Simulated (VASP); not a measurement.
# Al (a cell with a defect) in VASP: further runs

Al (a cell with a defect) is run at these levels: PBEsol; tasks: single point.

Program: VASP 6.6.1. These are calculated values, not measurements. Logs are shortened: lines on timing, memory, paths and dates and some standing lists are left out, and cuts for length are marked.

## Step 1: The cell of the first run

The cell holds a defect, 31 atoms: a = 8.100 Å, b = 8.100 Å, c = 8.100 Å, α = 90.00°, β = 90.00°, γ = 90.00°.

## Step 2: Single point, PBEsol

File INCAR:

```
  ALGO = Normal
  EDIFF = 1E-6
  ENCUT = 520
  GGA = PS
  ISIF = 2
  ISMEAR = -1
  LASPH = True
  LCHARG = False
  LREAL = Auto
  LWAVE = False
  NBANDS = 68
  NELM = 80
  PREC = Accurate
  SIGMA = 0.15
```

File KPOINTS:

```
k-points
0
Gamma
  2 2 2
```

File POSCAR:

```
Al
1.0
    8.1000000000      0.0000000000      0.0000000000
    0.0000000000      8.1000000000      0.0000000000
    0.0000000000      0.0000000000      8.1000000000
Al
31
Direct
    0.5001326188     -0.0003394334     -0.0008272301
    0.7484124068      0.2513812134     -0.0008049586
    0.7489715630     -0.0003781743      0.2480369014
    0.0001176145     -0.0004269148     -0.0008002071
    0.2518358542      0.2513919014     -0.0008488378
    0.5000781202      0.4995782584     -0.0007727270
    0.7483903700      0.7479012808     -0.0007349477
    0.2511546272     -0.0004555787      0.2480452158
    0.5000610127      0.2512783881      0.2474598102
    0.7483923030      0.4995866870      0.2474799684
    0.5001682349     -0.0004533046      0.4993165974
    0.7489908417      0.2506098320      0.4991247572
    0.7489644617     -0.0004194965      0.7503297273
    0.0001773862      0.4996227283     -0.0008354298
    0.2518412999      0.7478837053     -0.0009237557
    0.0001086367      0.2506889753      0.2480739234
    0.2518532826      0.4995512356      0.2474141241
    0.5000971395      0.7479808106      0.2474375549
    0.2512657700      0.2506263921      0.4990915066
    0.5001568711      0.4996010575      0.4991648826
    0.7489687738      0.7484341253      0.4992369951
    0.2513022564     -0.0003886565      0.7503637612
    0.5002015840      0.2514578565      0.7508790525
    0.7483922910      0.4995726338      0.7509313750
    0.0001814664      0.7484144045      0.2481019411
    0.0001571615      0.4994881235      0.4992412949
    0.2512354654      0.7484791894      0.4991116757
    0.0001205728      0.2506283369      0.7502645814
    0.2518750769      0.4995613279      0.7508261229
    0.5001108807      0.7478293699      0.7509356843
    0.0001400562      0.7485400254      0.7502993405
```

Potentials or basis: VASP PAW PBE potentials, release 64 (Al).

On the command line:

```
$ cat potpaw_PBE.64/Al/POTCAR > POTCAR
$ mpirun -np 1 vasp_std > vasp.out
```

OUTCAR:

```text
EDIFF = 1E-6
   ENCUT = 520
   GGA = PS
   ISIF = 2
   ISMEAR = -1
   LASPH = True
   LREAL = Auto
   NELM = 80
   PREC = Accurate

 ion  position               nearest neighbor table
   1  0.500  1.000  0.999-  22 2.85  13 2.85   3 2.85   8 2.85   9 2.86  18 2.86   2 2.86   7 2.86
                             5 2.86  15 2.86  30 2.86  23 2.86
   2  0.748  0.251  0.999-  24 2.84  10 2.84  23 2.84   6 2.84   9 2.84   1 2.86  14 2.86  16 2.87
                             3 2.87  28 2.87  13 2.87   4 2.88
   3  0.749  1.000  0.248-   1 2.85   4 2.86  11 2.86   7 2.87  18 2.87   9 2.87   2 2.87  12 2.88
                            16 2.88  21 2.88  25 2.88
   4  0.000  1.000  0.999-   8 2.86  31 2.86   3 2.86  28 2.86  16 2.86  22 2.86  13 2.86  25 2.86
                             7 2.88  15 2.88   2 2.88   5 2.88
   5  0.252  0.251  0.999-  17 2.84   6 2.84  29 2.84   9 2.84  23 2.84  14 2.86   1 2.86  22 2.87
                            28 2.87  16 2.87   8 2.87   4 2.88
   6  0.500  0.500  0.999-  17 2.84   5 2.84  23 2.84   2 2.84   9 2.84  15 2.84  30 2.84  10 2.84
                            29 2.84  24 2.84  18 2.84   7 2.84
   7  0.748  0.748  0.999-  18 2.84  10 2.84  30 2.84   6 2.84  24 2.84   1 2.86  14 2.86   3 2.87
                            13 2.87  25 2.87  31 2.87   4 2.88
   8  0.251  1.000  0.248-   1 2.85   4 2.86  11 2.87  18 2.87  15 2.87   9 2.87   5 2.87  25 2.88
                            19 2.88  27 2.88  16 2.88
   9  0.500  0.251  0.247-  17 2.84   6 2.84   5 2.84   2 2.84  10 2.84   1 2.86  20 2.86  19 2.87
                             3 2.87  12 2.87   8 2.87  11 2.88
  10  0.748  0.500  0.247-   2 2.84   7 2.84   6 2.84   9 2.84  18 2.84  20 2.86  14 2.86  21 2.87
                            16 2.87  25 2.87  12 2.87  26 2.88
  11  0.500  1.000  0.499-  13 2.86  12 2.86  22 2.86  21 2.86  19 2.86  27 2.86   3 2.86   8 2.87
                            30 2.88  18 2.88  23 2.88   9 2.88
[... 23 lines left out ...]
                            13 2.87  19 2.87  22 2.87  11 2.88
  24  0.748  0.500  0.751-  23 2.84   2 2.84  30 2.84   6 2.84   7 2.84  20 2.86  14 2.86  21 2.87
                            28 2.87  31 2.87  12 2.87  26 2.88
  25  0.000  0.748  0.248-  14 2.85   4 2.86  26 2.86  17 2.87  10 2.87   7 2.87  15 2.87  27 2.88
                             8 2.88  21 2.88   3 2.88
  26  0.000  0.499  0.499-  28 2.86  16 2.86  19 2.86  12 2.86  25 2.86  27 2.86  31 2.86  21 2.86
                            29 2.88  24 2.88  17 2.88  10 2.88
  27  0.251  0.748  0.499-  20 2.85  11 2.86  26 2.86  18 2.87  17 2.87  29 2.87  30 2.87  25 2.88
                             8 2.88  31 2.88  22 2.88
  28  0.000  0.251  0.750-  14 2.85  26 2.86   4 2.86   5 2.87   2 2.87  24 2.87  29 2.87  22 2.88
                            13 2.88  12 2.88  19 2.88
  29  0.252  0.500  0.751-  23 2.84   5 2.84  30 2.84  15 2.84   6 2.84  20 2.86  14 2.86  27 2.87
                            19 2.87  28 2.87  31 2.87  26 2.88
  30  0.500  0.748  0.751-  15 2.84  29 2.84  24 2.84   6 2.84   7 2.84  20 2.86   1 2.86  21 2.87
                            22 2.87  13 2.87  27 2.87  11 2.88
  31  0.000  0.749  0.750-  14 2.85   4 2.86  26 2.86  15 2.87  29 2.87  24 2.87   7 2.87  13 2.88
                            22 2.88  21 2.88  27 2.88

  LATTYP: Found a simple cubic cell.
 ALAT       =     8.1000000000

  Lattice vectors:

 A1 = (   8.1000000000,   0.0000000000,   0.0000000000)
 A2 = (   0.0000000000,   8.1000000000,   0.0000000000)
 A3 = (   0.0000000000,   0.0000000000,   8.1000000000)

Analysis of symmetry for initial positions (statically):
=====================================================================
 Subroutine PRICEL returns:
 Original cell was already a primitive cell.

 Routine SETGRP: Setting up the symmetry group for a
 simple cubic supercell.

 Subroutine GETGRP returns: Found  1 space group operations
 (whereof  1 operations were pure point group operations)
 out of a pool of 48 trial point group operations.

The static configuration has the point symmetry C_1 .

Analysis of symmetry for dynamics (positions and initial velocities):
=====================================================================
 Subroutine PRICEL returns:
 Original cell was already a primitive cell.

 Routine SETGRP: Setting up the symmetry group for a
 simple cubic supercell.

 Subroutine GETGRP returns: Found  1 space group operations
 (whereof  1 operations were pure point group operations)
 out of a pool of 48 trial point group operations.

The dynamic configuration has the point symmetry C_1 .

 Subroutine INISYM returns: Found  1 space group operations
 (whereof  1 operations are pure point group operations),
 and found     1 'primitive' translations

----------------------------------------------------------------------------------------

                                     Primitive cell

  volume of cell :     531.4410

  direct lattice vectors                    reciprocal lattice vectors
     8.100000000  0.000000000  0.000000000     0.123456790  0.000000000  0.000000000
     0.000000000  8.100000000  0.000000000     0.000000000  0.123456790  0.000000000
     0.000000000  0.000000000  8.100000000     0.000000000  0.000000000  0.123456790

  length of vectors
     8.100000000  8.100000000  8.100000000     0.123456790  0.123456790  0.123456790

  position of ions in fractional coordinates (direct lattice)
     0.500132619  0.999660567  0.999172770
     0.748412407  0.251381213  0.999195041
     0.748971563  0.999621826  0.248036901
     0.000117614  0.999573085  0.999199793
     0.251835854  0.251391901  0.999151162
     0.500078120  0.499578258  0.999227273
[... 23 lines left out ...]
     0.500110881  0.747829370  0.750935684
     0.000140056  0.748540025  0.750299341

  ion indices of the primitive-cell ions
   primitive index   ion index
                 1           1
                 2           2
                 3           3
                 4           4
                 5           5
                 6           6
[... 23 lines left out ...]
                30          30
                31          31

----------------------------------------------------------------------------------------

 KPOINTS: k-points

Automatic generation of k-mesh.
 Grid dimensions read from file:
 generate k-points for:    2    2    2

 Generating k-lattice:

  Cartesian coordinates                     Fractional coordinates (reciprocal lattice)
     0.061728395  0.000000000  0.000000000     0.500000000  0.000000000  0.000000000
     0.000000000  0.061728395  0.000000000     0.000000000  0.500000000  0.000000000
     0.000000000  0.000000000  0.061728395     0.000000000  0.000000000  0.500000000

  Length of vectors
     0.061728395  0.061728395  0.061728395

  Shift w.r.t. Gamma in fractional coordinates (k-lattice)
     0.000000000  0.000000000  0.000000000

 Subroutine IBZKPT returns following result:
 ===========================================

 Found      8 irreducible k-points:

 Following reciprocal coordinates:
            Coordinates               Weight
  0.000000  0.000000  0.000000      1.000000
  0.500000  0.000000  0.000000      1.000000
  0.000000  0.500000  0.000000      1.000000
  0.000000  0.000000  0.500000      1.000000
  0.500000  0.500000  0.000000      1.000000
  0.000000  0.500000  0.500000      1.000000
  0.500000  0.000000  0.500000      1.000000
  0.500000  0.500000  0.500000      1.000000
   k-points           NKPTS =      8   k-points in BZ     NKDIM =      8   number of bands    NBANDS=     68
   number of dos      NEDOS =    301   number of ions     NIONS =     31
   total plane-waves  NPLWV = 216000
   dimension x,y,z NGX =    60 NGY =   60 NGZ =   60
   dimension x,y,z NGXF=   120 NGYF=  120 NGZF=  120
   ions per type =              31
   NGX,Y,Z   is equivalent  to a cutoff of  12.31, 12.31, 12.31 a.u.
   NGXF,Y,Z  is equivalent  to a cutoff of  24.63, 24.63, 24.63 a.u.
 SYSTEM =  unknown system
   PREC   = accura    normal or accurate (medium, high low for compatibility)
   ISTART =      0    job   : 0-new  1-cont  2-samecut
   ICHARG =      2    charge: 1-file 2-atom 10-const
   ISPIN  =      1    spin polarized calculation?
   LNONCOLLINEAR =      F non collinear calculations
   LSORBIT =      F    spin-orbit coupling
   LASPH  =      T    aspherical Exc in radial PAW
   ENCUT  =  520.0 eV  38.22 Ry    6.18 a.u.  15.06 15.06 15.06*2*pi/ulx,y,z
   NELM   =     80;   NELMIN=  2; NELMDL= -5     # of ELM steps
   EDIFF  = 0.1E-05   stopping-criterion for ELM
   LREAL  =      T    real-space projection
   EDIFFG = 0.1E-04   stopping-criterion for IOM
   NSW    =      0    number of steps for IOM
   IBRION =     -1    ionic relax: 0-MD 1-quasi-New 2-CG
   NFREE  =      0    steps in history (QN), initial steepest desc. (CG)
   ISIF   =      2    stress and relaxation
   ISYM   =      2    0-nonsym 1-usesym 2-fastsym
   POTIM  = 0.5000    time-step for ionic-motion
   TEBEG  =    0.0;   TEEND  =   0.0 temperature during run
   PSTRESS=    0.0 pullay stress
   NELECT =      93.0000    total number of electrons
   NUPDOWN=      -1.0000    fix difference up-down
   EMIN   =  10.00;   EMAX   =-10.00  energy-range for DOS
   EFERMI =   0.00;   METHOD = LEGACY
   ISMEAR =    -1;   SIGMA  =   0.15  broadening in eV -4-tet -1-fermi 0-gaus
   EFERMI_NEDOS =   21; number of points for ismear=-14 and -15
   IALGO  =     38    algorithm
   IMIX   =      4    mixing-type and parameters
     AMIX     =   0.40;   BMIX     =  1.00
     AMIX_MAG =   1.60;   BMIX_MAG =  1.00
  volume/ion in A,a.u.               =      17.14       115.69
  Fermi-wavevector in a.u.,A,eV,Ry     =   0.915695  1.730412 11.408446  0.838497
  Thomas-Fermi vector in A             =   2.040466
   LORBIT       =      0    0 simple, 1 ext, 2 COOP (PROOUT), +10 PAW based schemes
   GGA     = PS    functional components
   LHFCALC =     F    Hartree Fock is set to
   AEXX    =    0.0000 exact exchange contribution
   IVDW    =     0    specifies the selected vdW correction
   LEPSILON=     F    determine dielectric tensor
   LRPA    =     F    only Hartree local field effects (RPA)
 non-spin polarized calculation
  energy-cutoff  :      520.00
  volume of cell :      531.44
 maximum number of plane-waves:     14400
   NGX = 31   NGY = 31   NGZ = 31

 number of electron      92.9999999 magnetization

 Free energy of the ion-electron system (eV)
  ---------------------------------------------------
  ext. energy  EPLUGINS =         0.00000000
  ---------------------------------------------------
  free energy    TOTEN  =      -125.91274756 eV

  energy without entropy =     -124.76122042  energy(sigma->0) =     -125.33698399

 E-fermi :   7.2615     XC(G=0): -10.0875

 val. band max:        7.2493135061   @ k =   0.0000   0.5000   0.0000
 cond. band min:       7.5791438935   @ k =   0.0000   0.5000   0.0000
 fundamental gap:      0.3298303874
 Fermi energy:         7.2615261812

 k-point     1 :       0.0000    0.0000    0.0000
  band No.  band energies     occupation
      1      -3.4344      2.00000
      2      -1.2904      2.00000
      3      -1.2902      2.00000
      4      -1.2320      2.00000
      5      -1.2319      2.00000
      6      -1.2314      2.00000
[... 477 lines left out ...]
     57      10.9472      0.00000
     58      11.0159      0.00000
 [bands above 58 left out]

------------------------ aborting loop because EDIFF is reached ----------------------------------------

  FORCE on cell =-STRESS in cart. coord.  units (eV):
  Direction    XX          YY          ZZ          XY          YZ          ZX
  --------------------------------------------------------------------------------------
  -------------------------------------------------------------------------------------
  Total       -6.9008801     -6.9070619     -6.8885585      0.0011391      0.0000145      0.0017575
  in kB      -20.8046304    -20.8232672    -20.7674838      0.0034342      0.0000437      0.0052984
  external PRESSURE =     -20.7984605 kB  Pullay stress =       0.0000000 kB

 VOLUME and BASIS-vectors are now :
 -----------------------------------------------------------------------------
  energy-cutoff  :      520.00
  volume of cell :      531.44
      direct lattice vectors                 reciprocal lattice vectors
     8.100000000  0.000000000  0.000000000     0.123456790  0.000000000  0.000000000
     0.000000000  8.100000000  0.000000000     0.000000000  0.123456790  0.000000000
     0.000000000  0.000000000  8.100000000     0.000000000  0.000000000  0.123456790

 POSITION                                       TOTAL-FORCE (eV/Angst)
 -----------------------------------------------------------------------------------
      4.05107      8.09725      8.09330         0.000341     -0.002436     -0.003640
      6.06214      2.03619      8.09348        -0.003718      0.003810     -0.000310
      6.06667      8.09694      2.00910        -0.000713     -0.000506      0.001103
      0.00095      8.09654      8.09352         0.000996     -0.000673     -0.003716
      2.03987      2.03627      8.09312         0.002772      0.002217     -0.000217
      4.05063      4.04658      8.09374         0.002665     -0.000283     -0.003533
[... 23 lines left out ...]
      4.05090      6.05742      6.08258        -0.000152     -0.003122      0.004908
      0.00113      6.06317      6.07742        -0.001324     -0.005644      0.001598
 -----------------------------------------------------------------------------------
    total drift:                                0.021023     -0.046551     -0.081146

  FREE ENERGIE OF THE ION-ELECTRON SYSTEM (eV)
  ---------------------------------------------------
  free  energy   TOTEN  =      -125.9127475630 eV

  energy  without entropy=     -124.7612204172  energy(sigma->0) =     -125.33698399
```

It took 2.7 min on 1 thread of Intel Xeon 8481C, shared host; peak memory 0.55 GiB.

What came out:

```
Free energy            : -125.9127 eV
Pressure               : -2.1 GPa
Largest force          : 0.008 eV/Å
Band gap on the k mesh : zero (an odd number of electrons rules out a gap without spin polarisation)
```

Forces in eV/Å, atoms in the order of the input:
```
Al   0.000 -0.002 -0.004
Al  -0.004  0.004  0.000
Al  -0.001 -0.001  0.001
Al   0.001 -0.001 -0.004
Al   0.003  0.002  0.000
Al   0.003  0.000 -0.004
Al  -0.003 -0.004 -0.002
Al   0.003  0.001  0.000
Al   0.001  0.003 -0.001
Al  -0.004  0.001 -0.002
Al  -0.001 -0.001 -0.006
Al  -0.002  0.006  0.000
Al  -0.004 -0.001  0.004
Al   0.000 -0.003 -0.004
Al   0.003 -0.004  0.002
Al   0.000  0.003 -0.003
Al   0.004  0.002  0.000
Al  -0.001 -0.006 -0.002
Al   0.003  0.003  0.000
Al   0.000 -0.002 -0.005
Al  -0.001 -0.001 -0.001
Al   0.004  0.000  0.002
Al  -0.002  0.004  0.007
Al  -0.004  0.001  0.007
Al  -0.002  0.000  0.001
Al  -0.001  0.000 -0.004
Al   0.002 -0.002  0.002
Al   0.000  0.006  0.003
Al   0.004  0.000  0.005
Al   0.000 -0.003  0.005
Al  -0.001 -0.006  0.002
```

Caveat: the k points lie up to 0.39 Å⁻¹ apart, too coarse for converged energies and pressures of a metal; the PAW data sets were made with another functional, which shifts forces and pressure a little.

(Continued in part 2 of 2.)

The gap in the log of VASP goes by the Fermi energy; the results here count the filled bands.